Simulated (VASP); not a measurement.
# La4O5 in VASP: single point with PBE

Aim: the single point of La4O5 with PBE.

Everything below comes from runs of VASP 6.6.1. Logs are shortened: lines on timing, memory, paths and dates and some standing lists are left out, and cuts for length are marked.

## 1. The cell of the first run

The cell holds a slab with vacuum, 9 atoms: a = 3.952 Å, b = 3.952 Å, c = 29.501 Å, α = 90.00°, β = 90.00°, γ = 120.00°.

## 2. Single point, PBE

File INCAR:

```
SYSTEM = La4O5
PREC = Accurate
ENCUT = 520
EDIFF = 1E-6
ISMEAR = 0
SIGMA = 0.05
LREAL = .False.
LASPH = .True.
NELM = 200
ALGO = Normal
ISIF = 2
LWAVE = .False.
LCHARG = .False.
LDIPOL = .True.
IDIPOL = 3
DIPOL = 0.5 0.5 0.367
GGA = PE
NBANDS = 47
GGA_COMPAT = .False.
LMAXMIX = 6
NELMDL = -8
```

File KPOINTS:

```
Automatic mesh
0
Gamma
  12 12 1
  0 0 0
```

File POSCAR:

```
La4O5
1.0
    3.9524619128      0.0000000000      0.0000000000
   -1.9762309564      3.4229324240      0.0000000000
    0.0000000000      0.0000000000     29.5010985414
O La
5 4
Direct
    0.3333333333      0.6666666667      0.2105942633
    0.0000000000      0.0000000000      0.2832783240
    0.6666666667      0.3333333333      0.3568379766
    0.3333333333      0.6666666667      0.4178127693
    0.0000000000      0.0000000000      0.4926631467
    0.6666666667      0.3333333333      0.2312909365
    0.3333333333      0.6666666667      0.3344447403
    0.6666666667      0.3333333333      0.4402863106
    0.3333333333      0.6666666667      0.5402540319
```

Potentials or basis: VASP PAW PBE potentials, release 64 (O, La).

Command:

```console
$ cat potpaw_PBE.64/O/POTCAR potpaw_PBE.64/La/POTCAR > POTCAR
$ mpirun -np 1 vasp_std > vasp.out
```

OUTCAR:

```text
SYSTEM = La4O5
   PREC = Accurate
   ENCUT = 520
   EDIFF = 1E-6
   ISMEAR = 0
   LREAL = .False.
   LASPH = .True.
   NELM = 200
   ISIF = 2
   GGA = PE
   NELMDL = -8

 ion  position               nearest neighbor table
   1  0.333  0.667  0.211-   6 2.36   6 2.36   6 2.36
   2  0.000  0.000  0.283-   7 2.74   7 2.74   7 2.74   6 2.75   6 2.75   6 2.75
   3  0.667  0.333  0.357-   7 2.38   7 2.38   7 2.38   8 2.46
   4  0.333  0.667  0.418-   8 2.38   8 2.38   8 2.38   7 2.46
   5  0.000  0.000  0.493-   9 2.68   9 2.68   9 2.68   8 2.76   8 2.76   8 2.76
   6  0.667  0.333  0.231-   1 2.36   1 2.36   1 2.36   2 2.75   2 2.75   2 2.75
   7  0.333  0.667  0.334-   3 2.38   3 2.38   3 2.38   4 2.46   2 2.74   2 2.74   2 2.74
   8  0.667  0.333  0.440-   4 2.38   4 2.38   4 2.38   3 2.46   5 2.76   5 2.76   5 2.76
   9  0.333  0.667  0.540-   5 2.68   5 2.68   5 2.68

  LATTYP: Found a hexagonal cell.
 ALAT       =     3.9524619128
 C/A-ratio  =     7.4639804740

  Lattice vectors:

 A1 = (   3.9524619128,   0.0000000000,   0.0000000000)
 A2 = (  -1.9762309564,   3.4229324240,   0.0000000000)
 A3 = (   0.0000000000,   0.0000000000,  29.5010985414)

Analysis of symmetry for initial positions (statically):
=====================================================================
 Subroutine PRICEL returns:
 Original cell was already a primitive cell.

 Routine SETGRP: Setting up the symmetry group for a
 hexagonal supercell.

 Subroutine GETGRP returns: Found  6 space group operations
 (whereof  6 operations were pure point group operations)
 out of a pool of 24 trial point group operations.

The static configuration has the point symmetry C_3v.

Analysis of symmetry for dynamics (positions and initial velocities):
=====================================================================
 Subroutine PRICEL returns:
 Original cell was already a primitive cell.

 Routine SETGRP: Setting up the symmetry group for a
 hexagonal supercell.

 Subroutine GETGRP returns: Found  6 space group operations
 (whereof  6 operations were pure point group operations)
 out of a pool of 24 trial point group operations.

The dynamic configuration has the point symmetry C_3v.

 Subroutine INISYM returns: Found  6 space group operations
 (whereof  6 operations are pure point group operations),
 and found     1 'primitive' translations

----------------------------------------------------------------------------------------

                                     Primitive cell

[... 114 lines left out ...]
   EFERMI_NEDOS =   21; number of points for ismear=-14 and -15
   IALGO  =     38    algorithm
   IMIX   =      4    mixing-type and parameters
     AMIX     =   0.40;   BMIX     =  1.00
     AMIX_MAG =   1.60;   BMIX_MAG =  1.00
  volume/ion in A,a.u.               =      44.35       299.27
  Fermi-wavevector in a.u.,A,eV,Ry     =   0.933506  1.764071 11.856584  0.871434
  Thomas-Fermi vector in A             =   2.060215
   LORBIT       =      0    0 simple, 1 ext, 2 COOP (PROOUT), +10 PAW based schemes
   GGA     = PE    functional components
   LHFCALC =     F    Hartree Fock is set to
   AEXX    =    0.0000 exact exchange contribution
   IVDW    =     0    specifies the selected vdW correction
   LEPSILON=     F    determine dielectric tensor
   LRPA    =     F    only Hartree local field effects (RPA)
 non-spin polarized calculation
 Gauss-broadening in eV      SIGMA  =   0.05
  energy-cutoff  :      520.00
  volume of cell :      399.12
 maximum number of plane-waves:     10843
 NGX is ok and might be reduce to    30
   NGX = 15   NGY = 15   NGZ =109

 dipolmoment           0.000000      0.000000     -0.030362 electrons x Angstroem

 number of electron      73.9999974 magnetization

 dipolmoment           0.000000      0.000000      0.057201 electrons x Angstroem

 Free energy of the ion-electron system (eV)
  ---------------------------------------------------
  ext. energy  EPLUGINS =         0.00000000
  ---------------------------------------------------
  free energy    TOTEN  =       -71.09741128 eV

  energy without entropy =      -71.09088184  energy(sigma->0) =      -71.09414656

 E-fermi :   1.9275     XC(G=0):  -4.8110

 val. band max:        1.9274379123   @ k =   0.2500   0.2500   0.0000
 cond. band min:       1.9307220446   @ k =   0.2500  -0.0000   0.0000
 fundamental gap:      0.0032841323
 Fermi energy:         1.9275471021

 k-point     1 :       0.0000    0.0000    0.0000
  band No.  band energies     occupation
      1     -31.5853      2.00000
      2     -31.0449      2.00000
      3     -30.7388      2.00000
      4     -30.5988      2.00000
      5     -17.7523      2.00000
      6     -16.9791      2.00000
[... 939 lines left out ...]
     46       3.5089      0.00000
     47       3.5884      0.00000

------------------------ aborting loop because EDIFF is reached ----------------------------------------

 vacuum level on the upper side and lower side of the slab       (xc-potential included)         0.067        -0.736

  FORCE on cell =-STRESS in cart. coord.  units (eV):
  Direction    XX          YY          ZZ          XY          YZ          ZX
  --------------------------------------------------------------------------------------
  -------------------------------------------------------------------------------------
  Total       -5.8715072     -5.8715072     -0.1182933      0.0000000     -0.0000000     -0.0000000
  in kB      -23.5698039    -23.5698039     -0.4748610      0.0000000     -0.0000000     -0.0000000
  external PRESSURE =     -15.8714896 kB  Pullay stress =       0.0000000 kB

 VOLUME and BASIS-vectors are now :
 -----------------------------------------------------------------------------
  energy-cutoff  :      520.00
  volume of cell :      399.12
      direct lattice vectors                 reciprocal lattice vectors
     3.952461913  0.000000000  0.000000000     0.253006866  0.146073582  0.000000000
    -1.976230956  3.422932424  0.000000000     0.000000000  0.292147164  0.000000000
     0.000000000  0.000000000 29.501098541     0.000000000  0.000000000  0.033897043

 POSITION                                       TOTAL-FORCE (eV/Angst)
 -----------------------------------------------------------------------------------
     -0.00000      2.28195      6.21276         0.000000     -0.000000      0.004195
      0.00000      0.00000      8.35702        -0.000000     -0.000000     -0.030392
      1.97623      1.14098     10.52711         0.000000     -0.000000     -0.037320
     -0.00000      2.28195     12.32594        -0.000000     -0.000000     -0.013271
      0.00000      0.00000     14.53410         0.000000     -0.000000     -0.021758
      1.97623      1.14098      6.82334        -0.000000     -0.000000      0.012829
     -0.00000      2.28195      9.86649         0.000000     -0.000000      0.041415
      1.97623      1.14098     12.98893         0.000000      0.000000      0.029521
     -0.00000      2.28195     15.93809        -0.000000      0.000000      0.014783
 -----------------------------------------------------------------------------------
    total drift:                                0.000000     -0.000000     -0.009140

  FREE ENERGIE OF THE ION-ELECTRON SYSTEM (eV)
  ---------------------------------------------------
  free  energy   TOTEN  =       -71.0974112844 eV

  energy  without entropy=      -71.0908818437  energy(sigma->0) =      -71.09414656

 vacuum level on the upper side and lower side of the slab         4.920         4.107
```

stdout:

```text
POSCAR found type information on POSCAR O La
 POSCAR found :  2 types and       9 ions
 scaLAPACK will be used
 LDA part: xc-table for (Slater+PW92), standard interpolation
 POSCAR, INCAR and KPOINTS ok, starting setup
 FFT: planning ... GRIDC
 FFT: planning ... GRID_SOFT
 FFT: planning ... GRID
 WAVECAR not read
 entering main loop
```

Wall time 51 min (1 thread of Oxide Virtual Turin-like, shared host); peak memory 0.63 GiB.

Results:

| Property | Result |
| --- | --- |
| Free energy | -71.0974 eV |
| Largest force | 0.041 eV/Å |
| Band gap on the k mesh | zero (bands 37 and 38 overlap by 0.29 eV) |

Forces on the atoms (eV/Å):
```
O    0.000  0.000  0.004
O    0.000  0.000 -0.030
O    0.000  0.000 -0.037
O    0.000  0.000 -0.013
O    0.000  0.000 -0.022
La   0.000  0.000  0.013
La   0.000  0.000  0.041
La   0.000  0.000  0.030
La   0.000  0.000  0.015
```

Levels at points of the mesh, in eV from the Fermi level:
```csv
k point,band 35,band 36,band 37,band 38,band 39,band 40
"(0.00, 0.00, 0.00)",-3.16,-3.16,-1.08,0.42,1.01,1.14
"(0.50, 0.00, 0.00)",-3.22,-3.13,-0.38,0.33,1.01,1.17
```

Caveat: spin-orbit coupling is left out, which moves the levels of the heavy elements.
